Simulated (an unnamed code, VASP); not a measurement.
# Two plane-wave programs on Bi

The input POSCAR:

```
Bi
1.0
   -1.9929694155      1.9929694155      1.9929694155
    1.9929694155     -1.9929694155      1.9929694155
    1.9929694155      1.9929694155     -1.9929694155
Bi
1
Direct
    0.0000000000      0.0000000000      0.0000000000
```

The input INCAR.step1:

```
SYSTEM = Bi
PREC = Accurate
ENCUT = 550
ISMEAR = 0
SIGMA = 0.05
LREAL = .False.
LASPH = .True.
NELM = 120
NBANDS = 14
GGA = PE
ALGO = Normal
EDIFF = 1E-5
LWAVE = .True.
LCHARG = .False.
GGA_COMPAT = .False.
```

INCAR.step2

```
SYSTEM = Bi
PREC = Accurate
ENCUT = 550
EDIFF = 1E-6
ISMEAR = 0
SIGMA = 0.05
LREAL = .False.
LASPH = .True.
NELM = 120
ALGO = Normal
ISIF = 2
LWAVE = .False.
LCHARG = .False.
METAGGA = R2SCAN
LMIXTAU = .True.
NBANDS = 14
ISTART = 1
GGA_COMPAT = .False.
```

KPOINTS

```
Automatic mesh
0
Gamma
  14 14 14
  0 0 0
```

Input for the unnamed code:

```yaml
crystal:
  lattice:
    - [-1.9929694155, 1.9929694155, 1.9929694155]
    - [1.9929694155, -1.9929694155, 1.9929694155]
    - [1.9929694155, 1.9929694155, -1.9929694155]
  atoms:
    - { symbol: Bi, position: [0.0, 0.0, 0.0] }
basis:
  ecutwfc: 500
  ecutrho_ratio: 4
kpoints:
  mp_grid: { grid: [14, 14, 14] }
hamiltonian:
  xc: r2scan
scf:
  occupations: { method: gaussian, width: 0.05 }
output:
  forces: true
  stress: true
  eigenvalues: true
```

Alike in both runs: task single point; functional r2SCAN; k mesh 14 × 14 × 14; occupations gaussian, width 0.05 eV; no spin polarisation.

```csv
,VASP,unnamed code
version,VASP 6.6.1,unnamed code
potentials or method,"VASP PAW PBE potentials, release 64 (Bi_d)","scalar-relativistic, plane waves, PAW"
plane-wave cutoff (eV),550,500
valence electrons in the cell,15,15
```

```csv
,VASP,unnamed code,unnamed code less VASP
gap on the k mesh at the Fermi level (eV),none,none,-
pressure (GPa),-1.0,-1.0,+0.03
```

VASP's potentials were made for PBE, not for r2SCAN. A gap of «none» marks a metal or a gap that the smearing closes.

Neither program's run includes spin-orbit coupling.
